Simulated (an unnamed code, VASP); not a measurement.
As in VASP and in the unnamed code

```xyz
2
Lattice="3.0032 0.0000 0.0000 -1.5016 2.6008 0.0000 0.0000 0.0000 4.8651" Properties=species:S:1:pos:R:3 pbc="T T T"
As   -0.3153    1.5518    0.7054
As    1.8169    1.0490    4.1597
```

Change from the starting cell: shortest bond scaled by 0.58, PAW files.

Alike in both runs: task single point; functional LDA; k mesh 11 × 11 × 6; occupations fermi-dirac, width 0.05 eV; no spin polarisation.

|  | VASP | unnamed code |
| --- | --- | --- |
| version | VASP 6.6.1 | unnamed code |
| potentials or method | VASP PAW LDA potentials, release 64 (As_d) | PAW with the unnamed code's default frozen-core files, scalar-relativistic |
| plane-wave cutoff (eV) | 510 | 420 |
| valence electrons in the cell | 30 | 30 |

```csv
,VASP,unnamed code,unnamed code less VASP
pressure (GPa),81.8,76.2,-5.52
"traceless stress, the component that is largest in VASP (GPa)",79.08,73.03,-6.048
rms of the force components (eV/Å),15.878,14.678,-1.1992
```

LDA's correlation is that of Perdew and Zunger in VASP and of Perdew and Wang (1992) in the unnamed code. Atom by atom the forces differ by 1.199 eV/Å (rms over components). Both programs put the cell under a high pressure, so it lies far from rest at this level.

Noted on VASP's run: the cell as given lies far from equilibrium.

How long it took:

|  | VASP | unnamed code |
| --- | --- | --- |
| wall time | not given | 4.5 s |
| run on | 1 core | 1 thread |
| processor | Intel Xeon Platinum 8488C (Sapphire Rapids) | Intel Xeon 6975P-C (Granite Rapids) |
| launch command | `mpirun -np 1 vasp_std > vasp.out` | `dft run input.yaml --threads 1 --pin off --max-ram 2048MiB --backend cpu --events-out ev --progress --plain --runs-dir out` |

Each time is that of a single run on a host shared with other jobs, which can slow it. A time includes anything else that the run computed. The unnamed code was a development build. These times show the scale of the cost.
